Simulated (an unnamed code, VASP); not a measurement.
# Au: VASP beside the unnamed code

INCAR

```
PREC = Accurate
ENCUT = 520
EDIFF = 1E-7
ISMEAR = 0
SIGMA = 0.15
LREAL = F
LASPH = T
NELM = 80
ALGO = Fast
ISIF = 2
LWAVE = F
LCHARG = T
GGA = PS
LELF = T
LVHAR = T
NBANDS = 18
```

File KPOINTS:

```
regular mesh
0
Gamma
  24 24 12
```

File POSCAR:

```
Au
1.0
    2.7935603680      0.0000000000      0.0000000000
   -1.3967801840      2.4192942457      0.0000000000
    0.0000000000      0.0000000000      4.9103424640
Au
2
Direct
    0.3333333333      0.6666666667      0.7500000000
    0.6666666667      0.3333333333      0.2500000000
```

Input for the unnamed code:

```yaml
crystal:
  lattice:
    - [2.793560368, 0.0, 0.0]
    - [-1.396780184, 2.4192942457, 0.0]
    - [0.0, 0.0, 4.910342464]
  atoms:
    - { symbol: Au, position: [0.3333333333, 0.6666666667, 0.75] }
    - { symbol: Au, position: [0.6666666667, 0.3333333333, 0.25] }
basis:
  ecutwfc: 420
kpoints:
  mp_grid: { grid: [24, 24, 12] }
hamiltonian:
  xc: pbesol
scf:
  occupations: { method: gaussian, width: 0.15 }
output:
  forces: true
  stress: true
  eigenvalues: true
```

Change from the starting cell: strain -0.025 along x and y, +0.025 along z, atoms carried along.

Alike in both runs: task single point; functional PBEsol; k mesh 24 × 24 × 12; occupations gaussian, width 0.15 eV; no spin polarisation.

|  | VASP | unnamed code |
| --- | --- | --- |
| version | VASP 6.6.1 | unnamed code |
| potentials or method | VASP PAW PBE potentials, release 64 (Au) | scalar-relativistic, plane waves, PAW |
| plane-wave cutoff (eV) | 520 | 420 |
| valence electrons in the cell | 22 | 38 |

VASP gave:

```
gap on the k mesh at the Fermi level (eV)                     : none
pressure (GPa)                                                : 5.3
traceless stress, the component that is largest in VASP (GPa) : -3.67
```

Task: Estimate the unnamed code's values.

Result: gap on the k mesh at the Fermi level (eV): none; pressure (GPa): 5.6; traceless stress, the component that is largest in VASP (GPa): -3.68.

VASP's potentials were made for PBE, not for PBEsol. A gap of «none» marks a metal or a gap that the smearing closes. VASP's potentials hold 22 valence electrons a cell and the unnamed code's 38, so a difference there can come from the potentials and not from the codes.

Spin-orbit coupling is off throughout.

Cost of the runs:

- unnamed code: 3.5 s of wall time on 2 threads of an Intel Xeon 6975P-C (Granite Rapids), started by `dft run input.yaml --threads 2 --pin off --max-ram 5120MiB --backend cpu --events-out ev --progress --plain --runs-dir out`.

Each run was timed once on a host shared with other jobs, which can slow it. A time includes anything else that the run computed. The unnamed code was a development build. These times show the scale of the cost.
